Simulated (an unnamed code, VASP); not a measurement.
# Si3N2 in VASP and in the unnamed code

```xyz
5
Lattice="3.4939 0.0000 0.0000 -1.7470 3.0258 0.0000 0.0000 0.0000 5.4360" Properties=species:S:1:pos:R:3 pbc="T T T"
Si    0.0000    0.0000    0.0000
Si    0.0000    2.0172    3.5062
Si    1.7470    1.0086    1.9298
N     0.0000    2.0172    1.3318
N     1.7470    1.0086    4.1042
```

Alike in both runs: task relaxation of cell and atoms; functional PBE; k mesh 6 × 6 × 4; occupations gaussian, width 0.1 eV; no spin polarisation.

|  | VASP | unnamed code |
| --- | --- | --- |
| version | VASP 6.6.1 | unnamed code |
| potentials or method | VASP PAW PBE potentials, release 64 (Si, N_h) | scalar-relativistic, plane waves, PAW |
| plane-wave cutoff (eV) | 1330 | 420 |
| valence electrons in the cell | 22 | 22 |

VASP gave:

| Item | Value |
| --- | --- |
| gap on the k mesh at the Fermi level, each at its own relaxed structure (eV) | none |
| relaxed volume (Å³/atom) | 11.85 |
| relaxed length of the cell vector where the two differ most in proportion (Å) | 8.326 |

Task: What did the unnamed code give for the same quantities?

Result: gap on the k mesh at the Fermi level, each at its own relaxed structure (eV): none; relaxed volume (Å³/atom): 12.84; relaxed length of the cell vector where the two differ most in proportion (Å): 9.043.

A gap of «none» marks a metal or a gap that the smearing closes. One of these differences is far larger than is usual between the two programs; its cause wasn't traced.

Run times:

|  | VASP | unnamed code |
| --- | --- | --- |
| wall time | not given | 46 s |
| run on | 1 core | 1 thread |
| processor | Intel Xeon Platinum 8259CL (Skylake/Cascade Lake) | Intel Xeon Platinum 8375C (Ice Lake) |
| launch command | `mpirun -np 1 vasp_std > vasp.out` | `dft run input.yaml --threads 1 --pin off --max-ram 2560MiB --backend cpu --events-out ev --progress --plain --runs-dir out` |

Each run was timed once on a host shared with other jobs, which can slow it. The unnamed code's time covers its whole relaxation, of 29 steps. The unnamed code was a development build.
